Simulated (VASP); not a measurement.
# MgO (I4/mmm) in VASP: single point with HSE06

Aim: the single point of MgO with HSE06.

Everything below comes from runs of VASP 6.6.1. Logs are shortened: lines on timing, memory, paths and dates and some standing lists are left out, and cuts for length are marked.

### Step 1. The cell of the first run

It takes space group I4/mmm (No. 139, tetragonal). Conventional cell: a = 2.806 Å, b = 2.806 Å, c = 4.372 Å, α = 90.00°, β = 90.00°, γ = 90.00°. Mg (site symmetry 4/mmm) has 6 O at 1.98 to 2.19 Å within 2.6 Å. Within 2.6 Å of O (site symmetry 4/mmm) lie 6 Mg at 1.98 to 2.19 Å.

### Step 2. Single point, HSE06 (epitaxial xy strain -5.6%)

File POSCAR:

```
MgO
1.0
    0.0000000000      1.9840261827      2.1861978207
    1.9840261827      0.0000000000      2.1861978207
    1.9840261827      1.9840261827      0.0000000000
Mg O
1 1
Direct
    0.0000000000      0.0000000000      0.0000000000
    0.5000000000      0.5000000000      0.5000000000
```

File INCAR.step1:

```
ALGO = Normal ; EDIFF = 1E-5
ENCUT = 520 ; GGA = PE
ISIF = 2 ; ISMEAR = 0
LASPH = T ; LCHARG = F
LREAL = F ; LWAVE = T
NBANDS = 11 ; NELM = 60
PREC = Accurate ; SIGMA = 0.01
```

File INCAR.step2:

```
ALGO = Normal ; EDIFF = 1E-6
ENCUT = 520 ; GGA = PE
HFSCREEN = 0.2079 ; ISIF = 2
ISMEAR = 0 ; ISTART = 1
LASPH = T ; LCHARG = F
LHFCALC = T ; LREAL = F
LWAVE = F ; NBANDS = 11
NELM = 60 ; PREC = Accurate
PRECFOCK = Normal ; SIGMA = 0.01
```

File KPOINTS:

```
k-points
0
Gamma
  8 8 8
```

Potentials or basis: VASP PAW PBE potentials, release 64 (Mg, O).

The run is started by

```console
$ cat potpaw_PBE.64/Mg/POTCAR potpaw_PBE.64/O/POTCAR > POTCAR
$ cp INCAR.step1 INCAR
$ mpirun -np 1 vasp_std > vasp.out
$ cp INCAR.step2 INCAR
$ mpirun -np 1 vasp_std > vasp.out
```

OUTCAR:

```text
EDIFF = 1E-6
   ENCUT = 520
   GGA = PE
   HFSCREEN = 0.2079
   ISIF = 2
   ISMEAR = 0
   ISTART = 1
   LASPH = T
   LHFCALC = T
   LREAL = F
   NELM = 60
   PREC = Accurate
   PRECFOCK = Normal

 ion  position               nearest neighbor table
   1  0.000  0.000  0.000-   2 1.98   2 1.98   2 1.98   2 1.98   2 2.19   2 2.19
   2  0.500  0.500  0.500-   1 1.98   1 1.98   1 1.98   1 1.98   1 2.19   1 2.19

  LATTYP: Found a body centered tetragonal cell.
 ALAT       =     2.8058367357
 C/A-ratio  =     1.5583214753

  Lattice vectors:

 A1 = (  -1.9840261827,   0.0000000000,   2.1861978207)
 A2 = (   1.9840261827,   0.0000000000,   2.1861978207)
 A3 = (   0.0000000000,   1.9840261827,  -2.1861978207)

Analysis of symmetry for initial positions (statically):
=====================================================================
 Subroutine PRICEL returns:
 Original cell was already a primitive cell.

 Routine SETGRP: Setting up the symmetry group for a
 body centered tetragonal supercell.

 Subroutine GETGRP returns: Found 16 space group operations
 (whereof 16 operations were pure point group operations)
 out of a pool of 16 trial point group operations.

The static configuration has the point symmetry D_4h.

Analysis of symmetry for dynamics (positions and initial velocities):
=====================================================================
 Subroutine PRICEL returns:
 Original cell was already a primitive cell.

 Routine SETGRP: Setting up the symmetry group for a
 body centered tetragonal supercell.

 Subroutine GETGRP returns: Found 16 space group operations
 (whereof 16 operations were pure point group operations)
 out of a pool of 16 trial point group operations.

The dynamic configuration has the point symmetry D_4h.

 Subroutine INISYM returns: Found 16 space group operations
 (whereof 16 operations are pure point group operations),
 and found     1 'primitive' translations

----------------------------------------------------------------------------------------

                                     Primitive cell

  volume of cell :      17.2113

  direct lattice vectors                    reciprocal lattice vectors
     0.000000000  1.984026183  2.186197821    -0.252012803  0.252012803  0.228707574
     1.984026183  0.000000000  2.186197821     0.252012803 -0.252012803  0.228707574
     1.984026183  1.984026183  0.000000000     0.252012803  0.252012803 -0.228707574

  length of vectors
     2.952256900  2.952256900  2.805836736     0.423471440  0.423471440  0.423471440

  position of ions in fractional coordinates (direct lattice)
     0.000000000  0.000000000  0.000000000
     0.500000000  0.500000000  0.500000000

  ion indices of the primitive-cell ions
   primitive index   ion index
                 1           1
                 2           2

----------------------------------------------------------------------------------------

 KPOINTS: k-points

Automatic generation of k-mesh.
 Grid dimensions read from file:
 generate k-points for:    8    8    8

 Generating k-lattice:

  Cartesian coordinates                     Fractional coordinates (reciprocal lattice)
    -0.031501600  0.031501600  0.028588447     0.125000000  0.000000000  0.000000000
     0.031501600 -0.031501600  0.028588447     0.000000000  0.125000000  0.000000000
     0.031501600  0.031501600 -0.028588447     0.000000000  0.000000000  0.125000000

  Length of vectors
     0.052933930  0.052933930  0.052933930

  Shift w.r.t. Gamma in fractional coordinates (k-lattice)
     0.000000000  0.000000000  0.000000000

 Subroutine IBZKPT returns following result:
 ===========================================

 Found     59 irreducible k-points:

 Following reciprocal coordinates:
            Coordinates               Weight
  0.000000  0.000000  0.000000      1.000000
  0.125000 -0.000000  0.000000      8.000000
  0.250000 -0.000000  0.000000      8.000000
  0.375000  0.000000  0.000000      8.000000
  0.500000 -0.000000  0.000000      4.000000
  0.125000  0.125000  0.000000      2.000000
[... 16 lines left out ...]
  0.250000 -0.000000  0.125000     16.000000
  0.375000 -0.000000  0.125000     16.000000
 [... further k-points ...]
   k-points           NKPTS =     59   k-points in BZ     NKDIM =    512   number of bands    NBANDS=     11
   number of dos      NEDOS =    301   number of ions     NIONS =      2
   total plane-waves  NPLWV =  13824
   dimension x,y,z NGX =    24 NGY =   24 NGZ =   24
   dimension x,y,z NGXF=    48 NGYF=   48 NGZF=   48
   ions per type =               1   1
   NGX,Y,Z   is equivalent  to a cutoff of  13.51, 13.51, 14.22 a.u.
   NGXF,Y,Z  is equivalent  to a cutoff of  27.03, 27.03, 28.44 a.u.
 SYSTEM =  unknown system
   PREC   = accura    normal or accurate (medium, high low for compatibility)
   ISTART =      1    job   : 0-new  1-cont  2-samecut
   ICHARG =      0    charge: 1-file 2-atom 10-const
   ISPIN  =      1    spin polarized calculation?
   LNONCOLLINEAR =      F non collinear calculations
   LSORBIT =      F    spin-orbit coupling
   LASPH  =      T    aspherical Exc in radial PAW
   ENCUT  =  520.0 eV  38.22 Ry    6.18 a.u.   5.49  5.49  5.22*2*pi/ulx,y,z
   NELM   =     60;   NELMIN=  2; NELMDL=  0     # of ELM steps
   EDIFF  = 0.1E-05   stopping-criterion for ELM
   LREAL  =      F    real-space projection
   EDIFFG = 0.1E-04   stopping-criterion for IOM
   NSW    =      0    number of steps for IOM
   IBRION =     -1    ionic relax: 0-MD 1-quasi-New 2-CG
   NFREE  =      0    steps in history (QN), initial steepest desc. (CG)
   ISIF   =      2    stress and relaxation
   ISYM   =      3    0-nonsym 1-usesym 2-fastsym
   POTIM  = 0.5000    time-step for ionic-motion
   TEBEG  =    0.0;   TEEND  =   0.0 temperature during run
   PSTRESS=    0.0 pullay stress
   NELECT =       8.0000    total number of electrons
   NUPDOWN=      -1.0000    fix difference up-down
   EMIN   =  10.00;   EMAX   =-10.00  energy-range for DOS
   EFERMI =   0.00;   METHOD = LEGACY
   ISMEAR =     0;   SIGMA  =   0.01  broadening in eV -4-tet -1-fermi 0-gaus
   EFERMI_NEDOS =   21; number of points for ismear=-14 and -15
   IALGO  =     38    algorithm
   IMIX   =      1    mixing-type and parameters
     AMIX     =   0.40;   BMIX     =  1.00
     AMIX_MAG =   1.60;   BMIX_MAG =  1.00
  volume/ion in A,a.u.               =       8.61        58.07
  Fermi-wavevector in a.u.,A,eV,Ry     =   1.268139  2.396435 21.880558  1.608176
  Thomas-Fermi vector in A             =   2.401249
   LORBIT       =      0    0 simple, 1 ext, 2 COOP (PROOUT), +10 PAW based schemes
   GGA     = PE    functional components
   LHFCALC =     T    Hartree Fock is set to
   PRECFOCK=normal    Normal, Fast or Accurate (Low or Medium for compatibility)
   ENCUT4O =  -1.0   cutoff for four orbital integrals eV
   NKREDX  =     1    reduce k-point grid by
   NKREDY  =     1    reduce k-point grid by
   NKREDZ  =     1    reduce k-point grid by
   AEXX    =    0.2500 exact exchange contribution
   HFSCREEN=    0.2079 screening length (either q_TF or 0.3 A-1)
   HFSCREENC=   0.2079 screening length for correlation (either q_TF or 0.3 A-1)
   ENCUTFOCK=  -1.0 apply spherical cutoff to Coloumb kernel
   IVDW    =     0    specifies the selected vdW correction
   LEPSILON=     F    determine dielectric tensor
   LRPA    =     F    only Hartree local field effects (RPA)
 non-spin polarized calculation
 Gauss-broadening in eV      SIGMA  =   0.01
  energy-cutoff  :      520.00
  volume of cell :       17.21
 maximum number of plane-waves:       475
 NGX is ok and might be reduce to    24

 number of electron       7.9999997 magnetization

 Free energy of the ion-electron system (eV)
  ---------------------------------------------------
  ext. energy  EPLUGINS =         0.00000000
  ---------------------------------------------------
  free energy    TOTEN  =       -14.05516169 eV

  energy without entropy =      -14.05516169  energy(sigma->0) =      -14.05516169

 E-fermi :   2.7527     XC(G=0):  -9.3938

 val. band max:        2.6530226802   @ k =   0.0000   0.0000   0.0000
 cond. band min:       9.7831766200   @ k =   0.0000   0.0000   0.0000
 fundamental gap:      7.1301539398
 Fermi energy:         2.7527020409

 k-point     1 :       0.0000    0.0000    0.0000
  band No.  band energies     occupation
      1     -16.7523      2.00000
      2       2.4608      2.00000
      3       2.4608      2.00000
      4       2.6530      2.00000
      5       9.7832      0.00000
      6      20.1818      0.00000
      7      21.2959      0.00000
      8      21.2959      0.00000
      9      25.1093      0.00000
     10      25.5799      0.00000
     11      28.4514      0.00000

 k-point     2 :       0.1250   -0.0000    0.0000
  band No.  band energies     occupation
      1     -16.5540      2.00000
      2       1.4976      2.00000
      3       2.3617      2.00000
      4       2.4377      2.00000
      5      10.7069      0.00000
      6      19.1402      0.00000
      7      20.9041      0.00000
      8      21.7551      0.00000
      9      24.9185      0.00000
     10      27.5715      0.00000
     11      27.6857      0.00000

 k-point     3 :       0.2500   -0.0000    0.0000
  band No.  band energies     occupation
      1     -16.0351      2.00000
      2      -0.4500      2.00000
      3       2.0577      2.00000
      4       2.1311      2.00000
      5      12.1793      0.00000
      6      17.6831      0.00000
      7      21.2862      0.00000
      8      22.7372      0.00000
      9      25.1229      0.00000
     10      26.7926      0.00000
     11      28.2818      0.00000

 k-point     4 :       0.3750    0.0000    0.0000
  band No.  band energies     occupation
      1     -15.4430      2.00000
      2      -2.1215      2.00000
      3       1.7099      2.00000
      4       1.9114      2.00000
      5      12.7141      0.00000
      6      17.8615      0.00000
      7      21.0852      0.00000
      8      23.1164      0.00000
      9      26.7359      0.00000
     10      27.7062      0.00000
     11      27.7317      0.00000

 k-point     5 :       0.5000   -0.0000    0.0000
  band No.  band energies     occupation
      1     -15.1689      2.00000
      2      -2.7837      2.00000
      3       1.5731      2.00000
      4       1.8233      2.00000
      5      12.7069      0.00000
      6      18.3062      0.00000
      7      20.9385      0.00000
      8      23.0631      0.00000
      9      26.8864      0.00000
     10      28.4531      0.00000
     11      28.8759      0.00000
[... 211 lines left out ...]
 k-point    21 :       0.5000    0.5000    0.0000
  band No.  band energies     occupation
      1     -15.1131      2.00000
      2      -2.4340      2.00000
      3       1.2556      2.00000
      4       1.2556      2.00000
      5      14.2844      0.00000
      6      15.7046      0.00000
      7      17.9954      0.00000
      8      26.0740      0.00000
      9      26.0740      0.00000
     10      31.2582      0.00000
     11      33.1790      0.00000

 k-point    22 :       0.1250    0.0000    0.1250
  band No.  band energies     occupation
      1     -16.4699      2.00000
      2       1.3691      2.00000
      3       2.0956      2.00000
      4       2.3970      2.00000
      5      10.9983      0.00000
      6      18.5669      0.00000
      7      21.1179      0.00000
      8      21.6247      0.00000
      9      25.0937      0.00000
     10      27.2609      0.00000
     11      29.0237      0.00000

 k-point    23 :       0.2500   -0.0000    0.1250
  band No.  band energies     occupation
      1     -16.0503      2.00000
      2      -0.0569      2.00000
      3       1.8179      2.00000
      4       2.0511      2.00000
      5      12.3609      0.00000
      6      17.0317      0.00000
      7      21.8896      0.00000
      8      22.1465      0.00000
      9      24.1559      0.00000
     10      27.2024      0.00000
     11      30.0775      0.00000

 k-point    24 :       0.3750   -0.0000    0.1250
  band No.  band energies     occupation
      1     -15.4858      2.00000
      2      -1.6266      2.00000
      3       1.5428      2.00000
      4       1.6299      2.00000
      5      13.3004      0.00000
      6      16.9574      0.00000
      7      21.3912      0.00000
      8      22.2064      0.00000
      9      25.2230      0.00000
     10      28.1520      0.00000
     11      29.9409      0.00000

 [... further k-points ...]

------------------------ aborting loop because EDIFF is reached ----------------------------------------

  FORCE on cell =-STRESS in cart. coord.  units (eV):
  Direction    XX          YY          ZZ          XY          YZ          ZX
  --------------------------------------------------------------------------------------
  -------------------------------------------------------------------------------------
  Total        2.9421089      2.9421089     -0.0112051      0.0000000      0.0000000     -0.0000000
  in kB      273.8766918    273.8766918     -1.0430686      0.0000000      0.0000000     -0.0000000
  external PRESSURE =     182.2367717 kB  Pullay stress =       0.0000000 kB

 VOLUME and BASIS-vectors are now :
 -----------------------------------------------------------------------------
  energy-cutoff  :      520.00
  volume of cell :       17.21
      direct lattice vectors                 reciprocal lattice vectors
     0.000000000  1.984026183  2.186197821    -0.252012803  0.252012803  0.228707574
     1.984026183  0.000000000  2.186197821     0.252012803 -0.252012803  0.228707574
     1.984026183  1.984026183  0.000000000     0.252012803  0.252012803 -0.228707574

 POSITION                                       TOTAL-FORCE (eV/Angst)
 -----------------------------------------------------------------------------------
      0.00000      0.00000      0.00000         0.000000      0.000000      0.000000
      1.98403      1.98403      2.18620         0.000000      0.000000     -0.000000
 -----------------------------------------------------------------------------------
    total drift:                               -0.000005     -0.000007     -0.000130

  FREE ENERGIE OF THE ION-ELECTRON SYSTEM (eV)
  ---------------------------------------------------
  free  energy   TOTEN  =       -14.0551616942 eV

  energy  without entropy=      -14.0551616942  energy(sigma->0) =      -14.05516169
```

It took 65 min on 1 thread of Intel Xeon Platinum 8259CL at 2.50GHz (Skylake/Cascade Lake), shared host; peak memory 0.27 GiB.

Results:

```
Free energy            : -14.0552 eV
Pressure               : 18.2 GPa
Band gap on the k mesh : 7.13 eV
```

Stress tensor (GPa, compression positive):
```
27.39  0.00  0.00
 0.00 27.39  0.00
 0.00  0.00 -0.10
```

Caveat: the cell differs from its parent crystal (epitaxial xy strain -5.6%); the stress differs along the axes, from -0 to 27 GPa; the PAW data sets were made with another functional, which shifts forces and pressure a little.
